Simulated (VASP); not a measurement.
# Zr in VASP: further runs

Aim: see how the results for Zr move with the level of theory and the settings. Levels: PBE+D3(BJ), PBE. Tasks: electric field gradients.

All numbers are computed with VASP 6.6.1; they aren't measurements. Logs are shortened: lines on timing, memory, paths and dates and some standing lists are left out, and cuts for length are marked.

## Step 1: The cell of the first run

It takes space group Pm-3m (No. 221, cubic). Conventional cell: a = 2.921 Å, b = 2.921 Å, c = 2.921 Å, α = 90.00°, β = 90.00°, γ = 90.00°. Within 3.8 Å of Zr (site symmetry m-3m) lie 6 Zr at 2.92 Å.

This isn't the form of Zr at room conditions, which is hcp.

## Step 2: Electric field gradients, PBE+D3(BJ), collinear spin

INCAR

```
SYSTEM = Zr
PREC = Accurate ; ENCUT = 400
EDIFF = 1E-8 ; ISMEAR = -1
SIGMA = 0.05 ; LREAL = .False.
LASPH = .True. ; NELM = 200
ALGO = Normal ; ISIF = 2
LWAVE = .False. ; LCHARG = .False.
ISPIN = 2 ; MAGMOM = 1
LORBIT = 11 ; LMAXMIX = 4
GGA = PE ; IVDW = 12
LEFG = .True. ; NBANDS = 16
GGA_COMPAT = .False.
```

KPOINTS

```
regular mesh
0
Gamma
  13 13 13
  0 0 0
```

POSCAR

```
Zr
1.0
    2.9205415911      0.0000000000      0.0000000000
    0.0000000000      2.9205415911      0.0000000000
    0.0000000000      0.0000000000      2.9205415911
Zr
1
Direct
    0.0000000000      0.0000000000      0.0000000000
```

Potentials or basis: VASP PAW PBE potentials, release 64 (Zr_sv).

Started as:

```console
$ cat potpaw_PBE.64/Zr_sv/POTCAR > POTCAR
$ mpirun -np 1 vasp_std > vasp.out
```

OUTCAR:

```text
SYSTEM = Zr
   PREC = Accurate
   ENCUT = 400
   EDIFF = 1E-8
   ISMEAR = -1
   LREAL = .False.
   LASPH = .True.
   NELM = 200
   ISIF = 2
   ISPIN = 2
   LORBIT = 11
   GGA = PE
   IVDW = 12
 IVDW          = 12

 ion  position               nearest neighbor table
   1  0.000  0.000  0.000-

  LATTYP: Found a simple cubic cell.
 ALAT       =     2.9205415911

  Lattice vectors:

 A1 = (   2.9205415911,   0.0000000000,   0.0000000000)
 A2 = (   0.0000000000,   2.9205415911,   0.0000000000)
 A3 = (   0.0000000000,   0.0000000000,   2.9205415911)

Analysis of symmetry for initial positions (statically):
=====================================================================
 Subroutine PRICEL returns:
 Original cell was already a primitive cell.

 Routine SETGRP: Setting up the symmetry group for a
 simple cubic supercell.

 Subroutine GETGRP returns: Found 48 space group operations
 (whereof 48 operations were pure point group operations)
 out of a pool of 48 trial point group operations.

The static configuration has the point symmetry O_h .

Analysis of symmetry for dynamics (positions and initial velocities):
=====================================================================
 Subroutine PRICEL returns:
 Original cell was already a primitive cell.

 Routine SETGRP: Setting up the symmetry group for a
 simple cubic supercell.

 Subroutine GETGRP returns: Found 48 space group operations
 (whereof 48 operations were pure point group operations)
 out of a pool of 48 trial point group operations.

The dynamic configuration has the point symmetry O_h .

Analysis of structural, dynamic, and magnetic symmetry:
=====================================================================
 Subroutine PRICEL returns:
 Original cell was already a primitive cell.

 Routine SETGRP: Setting up the symmetry group for a
 simple cubic supercell.

 Subroutine GETGRP returns: Found 48 space group operations
 (whereof 48 operations were pure point group operations)
 out of a pool of 48 trial point group operations.

The overall configuration has the point symmetry O_h .

 Subroutine INISYM returns: Found 48 space group operations
 (whereof 48 operations are pure point group operations),
 and found     1 'primitive' translations

----------------------------------------------------------------------------------------

                                     Primitive cell

  volume of cell :      24.9109

  direct lattice vectors                    reciprocal lattice vectors
     2.920541591  0.000000000  0.000000000     0.342402246  0.000000000  0.000000000
     0.000000000  2.920541591  0.000000000     0.000000000  0.342402246  0.000000000
     0.000000000  0.000000000  2.920541591     0.000000000  0.000000000  0.342402246

  length of vectors
     2.920541591  2.920541591  2.920541591     0.342402246  0.342402246  0.342402246

  position of ions in fractional coordinates (direct lattice)
     0.000000000  0.000000000  0.000000000

  ion indices of the primitive-cell ions
   primitive index   ion index
                 1           1

----------------------------------------------------------------------------------------

 KPOINTS: regular mesh

Automatic generation of k-mesh.
 Grid dimensions read from file:
 generate k-points for:   13   13   13

 Generating k-lattice:

  Cartesian coordinates                     Fractional coordinates (reciprocal lattice)
     0.026338634  0.000000000  0.000000000     0.076923077  0.000000000  0.000000000
     0.000000000  0.026338634  0.000000000     0.000000000  0.076923077  0.000000000
     0.000000000  0.000000000  0.026338634     0.000000000  0.000000000  0.076923077

  Length of vectors
     0.026338634  0.026338634  0.026338634

  Shift w.r.t. Gamma in fractional coordinates (k-lattice)
     0.000000000  0.000000000  0.000000000

 Subroutine IBZKPT returns following result:
 ===========================================

 Found     84 irreducible k-points:

 Following reciprocal coordinates:
            Coordinates               Weight
  0.000000  0.000000  0.000000      1.000000
  0.076923  0.000000  0.000000      6.000000
  0.153846  0.000000  0.000000      6.000000
  0.230769  0.000000  0.000000      6.000000
  0.307692  0.000000  0.000000      6.000000
  0.384615  0.000000  0.000000      6.000000
[... 16 lines left out ...]
  0.307692  0.307692  0.000000     12.000000
  0.384615  0.307692  0.000000     24.000000
 [... further k-points ...]
   k-points           NKPTS =     84   k-points in BZ     NKDIM =     84   number of bands    NBANDS=     16
   number of dos      NEDOS =    301   number of ions     NIONS =      1
   total plane-waves  NPLWV =   8000
   dimension x,y,z NGX =    20 NGY =   20 NGZ =   20
   dimension x,y,z NGXF=    40 NGYF=   40 NGZF=   40
   ions per type =               1
   NGX,Y,Z   is equivalent  to a cutoff of  11.38, 11.38, 11.38 a.u.
   NGXF,Y,Z  is equivalent  to a cutoff of  22.77, 22.77, 22.77 a.u.
 SYSTEM =  Zr
   PREC   = accura    normal or accurate (medium, high low for compatibility)
   ISTART =      0    job   : 0-new  1-cont  2-samecut
   ICHARG =      2    charge: 1-file 2-atom 10-const
   ISPIN  =      2    spin polarized calculation?
   LNONCOLLINEAR =      F non collinear calculations
   LSORBIT =      F    spin-orbit coupling
   LASPH  =      T    aspherical Exc in radial PAW
   ENCUT  =  400.0 eV  29.40 Ry    5.42 a.u.   4.76  4.76  4.76*2*pi/ulx,y,z
   NELM   =    200;   NELMIN=  2; NELMDL= -5     # of ELM steps
   EDIFF  = 0.1E-07   stopping-criterion for ELM
   LREAL  =      F    real-space projection
   EDIFFG = 0.1E-06   stopping-criterion for IOM
   NSW    =      0    number of steps for IOM
   IBRION =     -1    ionic relax: 0-MD 1-quasi-New 2-CG
   NFREE  =      0    steps in history (QN), initial steepest desc. (CG)
   ISIF   =      2    stress and relaxation
   ISYM   =      2    0-nonsym 1-usesym 2-fastsym
   POTIM  = 0.5000    time-step for ionic-motion
   TEBEG  =    0.0;   TEEND  =   0.0 temperature during run
   PSTRESS=    0.0 pullay stress
   NELECT =      12.0000    total number of electrons
   NUPDOWN=      -1.0000    fix difference up-down
   EMIN   =  10.00;   EMAX   =-10.00  energy-range for DOS
   EFERMI =   0.00;   METHOD = LEGACY
   ISMEAR =    -1;   SIGMA  =   0.05  broadening in eV -4-tet -1-fermi 0-gaus
   EFERMI_NEDOS =   21; number of points for ismear=-14 and -15
   IALGO  =     38    algorithm
   IMIX   =      4    mixing-type and parameters
     AMIX     =   0.40;   BMIX     =  1.00
     AMIX_MAG =   1.60;   BMIX_MAG =  1.00
  volume/ion in A,a.u.               =      24.91       168.11
  Fermi-wavevector in a.u.,A,eV,Ry     =   1.283331  2.425143 22.407941  1.646937
  Thomas-Fermi vector in A             =   2.415590
   LORBIT       =     11    0 simple, 1 ext, 2 COOP (PROOUT), +10 PAW based schemes
   GGA     = PE    functional components
   LHFCALC =     F    Hartree Fock is set to
   AEXX    =    0.0000 exact exchange contribution
   IVDW    =    12    specifies the selected vdW correction
   LEPSILON=     F    determine dielectric tensor
   LRPA    =     F    only Hartree local field effects (RPA)
 spin polarized calculation
  energy-cutoff  :      400.00
  volume of cell :       24.91
 maximum number of plane-waves:       466
 NGX is ok and might be reduce to    20
   NGX =  9   NGY =  9   NGZ =  9

 number of electron      11.9999999 magnetization       0.0000146

 Free energy of the ion-electron system (eV)
  ---------------------------------------------------
  ext. energy  EPLUGINS =         0.00000000
  ---------------------------------------------------
  free energy    TOTEN  =        -7.64147937 eV

  energy without entropy =       -7.62384245  energy(sigma->0) =       -7.63266091

 E-fermi :   7.9518     XC(G=0): -10.6722

 val. band max:        7.9486974146   @ k =   0.3077   0.2308   0.1538
 cond. band min:       7.9703623149   @ k =   0.3846   0.1538   0.1538
 fundamental gap:      0.0216649003
 Fermi energy:         7.9517874642

 spin component 1

 k-point     1 :       0.0000    0.0000    0.0000
  band No.  band energies     occupation
      1     -40.6964      1.00000
      2     -18.1382      1.00000
      3     -18.1382      1.00000
      4     -18.1382      1.00000
      5       2.9120      1.00000
      6       6.2950      1.00000
[... 8 lines left out ...]
     15      27.4341      0.00000
     16      27.4341      0.00000

 k-point     2 :       0.0769    0.0000    0.0000
  band No.  band energies     occupation
      1     -40.6887      1.00000
      2     -18.2106      1.00000
      3     -18.1321      1.00000
      4     -18.1321      1.00000
      5       3.0596      1.00000
      6       6.3369      1.00000
[... 8 lines left out ...]
     15      26.6412      0.00000
     16      27.9788      0.00000
[... 387 lines left out ...]
      5       5.7988      1.00000
      6       7.1321      1.00000
[... 8 lines left out ...]
     15      27.6694      0.00000
     16      27.9904      0.00000

 k-point    24 :       0.3846    0.3077    0.0000
  band No.  band energies     occupation
      1     -40.4861      1.00000
      2     -19.0593      1.00000
      3     -18.8151      1.00000
      4     -17.9749      1.00000
      5       5.8330      1.00000
      6       7.1239      1.00000
[... 8 lines left out ...]
     15      26.6575      0.00000
     16      28.3961      0.00000

 [... further k-points ...]

 spin component 2

 k-point     1 :       0.0000    0.0000    0.0000
  band No.  band energies     occupation
      1     -40.6964      1.00000
      2     -18.1382      1.00000
      3     -18.1382      1.00000
      4     -18.1382      1.00000
      5       2.9120      1.00000
      6       6.2950      1.00000
[... 8 lines left out ...]
     15      27.4341      0.00000
     16      27.4341      0.00000

 k-point     2 :       0.0769    0.0000    0.0000
  band No.  band energies     occupation
      1     -40.6887      1.00000
      2     -18.2106      1.00000
      3     -18.1321      1.00000
      4     -18.1321      1.00000
      5       3.0596      1.00000
      6       6.3369      1.00000
[... 8 lines left out ...]
     15      26.6412      0.00000
     16      27.9788      0.00000
[... 387 lines left out ...]
      5       5.7988      1.00000
      6       7.1322      1.00000
[... 8 lines left out ...]
     15      27.6694      0.00000
     16      27.9904      0.00000

 k-point    24 :       0.3846    0.3077    0.0000
  band No.  band energies     occupation
      1     -40.4861      1.00000
      2     -19.0593      1.00000
      3     -18.8151      1.00000
      4     -17.9749      1.00000
      5       5.8330      1.00000
      6       7.1239      1.00000
[... 8 lines left out ...]
     15      26.6575      0.00000
     16      28.3961      0.00000

 [... further k-points ...]

------------------------ aborting loop because EDIFF is reached ----------------------------------------

 Edisp (eV)   -0.49567

 E8    (eV) :    -0.2551

  FORCE on cell =-STRESS in cart. coord.  units (eV):
  Direction    XX          YY          ZZ          XY          YZ          ZX
  --------------------------------------------------------------------------------------
  -------------------------------------------------------------------------------------
  Total      -0.51885    -0.51885    -0.51885    -0.00000     0.00000    -0.00000
  in kB     -33.37059   -33.37059   -33.37059    -0.00000     0.00000    -0.00000
  external pressure =      -33.37 kB  Pullay stress =        0.00 kB

 VOLUME and BASIS-vectors are now :
 -----------------------------------------------------------------------------
  energy-cutoff  :      400.00
  volume of cell :       24.91
      direct lattice vectors                 reciprocal lattice vectors
     2.920541591  0.000000000  0.000000000     0.342402246  0.000000000  0.000000000
     0.000000000  2.920541591  0.000000000     0.000000000  0.342402246  0.000000000
     0.000000000  0.000000000  2.920541591     0.000000000  0.000000000  0.342402246

 POSITION                                       TOTAL-FORCE (eV/Angst)
 -----------------------------------------------------------------------------------
      0.00000      0.00000      0.00000         0.000000      0.000000      0.000000
 -----------------------------------------------------------------------------------
    total drift:                               -0.000000      0.000000      0.000000

  FREE ENERGIE OF THE ION-ELECTRON SYSTEM (eV)
  ---------------------------------------------------
  free  energy   TOTEN  =        -8.1371516319 eV

  energy  without entropy=       -8.1195147063  energy(sigma->0) =       -8.12833317

 Electric field gradients (V/A^2)
---------------------------------------------------------------------
 ion       V_xx      V_yy      V_zz      V_xy      V_xz      V_yz
---------------------------------------------------------------------
   1      -0.000     0.000    -0.000     0.000    -0.000     0.000
---------------------------------------------------------------------

 Electric field gradients after diagonalization (V/A^2)
 (convention: |V_zz| > |V_xx| > |V_yy|)
----------------------------------------------------------------------
 ion       V_xx      V_yy      V_zz     asymmetry (V_yy - V_xx)/ V_zz
----------------------------------------------------------------------
   1       0.000    -0.000    -0.000       0.357
----------------------------------------------------------------------

           NMR quadrupolar parameters

 Cq : quadrupolar parameter    Cq=e*Q*V_zz/h
 eta: asymmetry parameters     (V_yy - V_xx)/ V_zz
 Q  : nuclear electric quadrupole moment in mb (millibarn)
----------------------------------------------------------------------
 ion       Cq(MHz)       eta       Q (mb)
----------------------------------------------------------------------
   1      -0.000       0.357       1.000
----------------------------------------------------------------------

 total charge

# of ion       s       p       d       tot
------------------------------------------
    1        2.239   5.919   1.822   9.981

 magnetization (x)

# of ion       s       p       d       tot
------------------------------------------
    1        0.000   0.000   0.000   0.000
```

Run time: 38 s. Hardware: 1 thread of Intel Xeon 8481C, shared host; peak memory 0.16 GiB.

What came out:

* Free energy: -8.1372 eV
* Pressure: -3.3 GPa
* Band gap on the k mesh: zero (filled and empty bands overlap)
* Net moment: 0.00 μB per cell
* Largest electric field gradient by atom: under 0.05 V/Å² on every atom
* Valence electrons inside the program's atomic spheres: Zr 9.98
* Dispersion energy per atom: -0.496 eV

Caveat: the cell stands under tension.

(Continued in part 2 of 2.)

The gap in the log of VASP goes by the Fermi energy; the results here count the filled bands.